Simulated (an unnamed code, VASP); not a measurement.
## Zr in VASP and in the unnamed code

Contents of INCAR:

```
SYSTEM = Zr
PREC = Accurate
ENCUT = 520
EDIFF = 1E-6
ISMEAR = -1
SIGMA = 0.1
LREAL = .False.
LASPH = .True.
NELM = 100
ALGO = Normal
ISIF = 2
LWAVE = .False.
LCHARG = .False.
GGA = CA
NBANDS = 19
```

KPOINTS

```
Automatic mesh
0
Gamma
  2 2 1
  0 0 0
```

POSCAR

```
Zr
1.0
    3.1439658570      0.0000000000      0.0000000000
   -1.5719829285      2.7227543008      0.0000000000
    0.0000000000      0.0000000000      5.0894642375
Zr
2
Direct
    0.3333333333      0.6666666667      0.2500000000
    0.6666666667      0.3333333333      0.7500000000
```

Input for the unnamed code:

```yaml
crystal:
  lattice:
    - [3.143965857, 0.0, 0.0]
    - [-1.5719829285, 2.7227543008, 0.0]
    - [0.0, 0.0, 5.0894642375]
  atoms:
    - { symbol: Zr, position: [0.3333333333, 0.6666666667, 0.25] }
    - { symbol: Zr, position: [0.6666666667, 0.3333333333, 0.75] }
hamiltonian:
  xc: lda
  pseudopotentials:
    kind: paw
    paw:
      Zr: "pseudopotentials/Zr.paw"
basis:
  ecutwfc: 420
  fft_grid_basis: typed
kpoints:
  mp_grid: { grid: [2, 2, 1], shift: [0, 0, 0] }
magnetization:
  spin_polarized: false
scf:
  occupations: { method: fermi_dirac, width: 0.1 }
  lower_state_search: "off"
output:
  stress: true
  write_density: true
  write_potential: true
  elf: true
  volumetric_format: npy
```

Alike in both runs: task single point; functional LDA; k mesh 2 × 2 × 1; occupations fermi-dirac, width 0.1 eV; no spin polarisation.

```csv
,VASP,unnamed code
version,VASP 6.6.1,unnamed code
potentials or method,"VASP PAW LDA potentials, release 64 (Zr_sv), cutoff 520 eV","plane waves (420 eV) with PAW, scalar-relativistic"
valence electrons in the cell,24,24
```

```tsv
	VASP	unnamed code	unnamed code less VASP
pressure (GPa)	-1.5	-1.6	-0.12
traceless stress, the component that is largest in VASP (GPa)	-20.65	-20.50	+0.145
```

LDA's correlation is that of Perdew and Zunger in VASP and of Perdew and Wang (1992) in the unnamed code.

The k mesh is coarse, so the values compare programs but aren't converged.

Time and hardware:

- unnamed code: 0.31 s of wall time on 2 threads of an Arm Neoverse V2, started by `dft run input.yaml --threads 2 --pin off --max-ram 5120MiB --backend cpu --events-out ev --progress --plain --runs-dir out`.

Each time is that of a single run on a host shared with other jobs, which can slow it. A time includes anything else that the run computed. The unnamed code was a development build. These times show the scale of the cost.
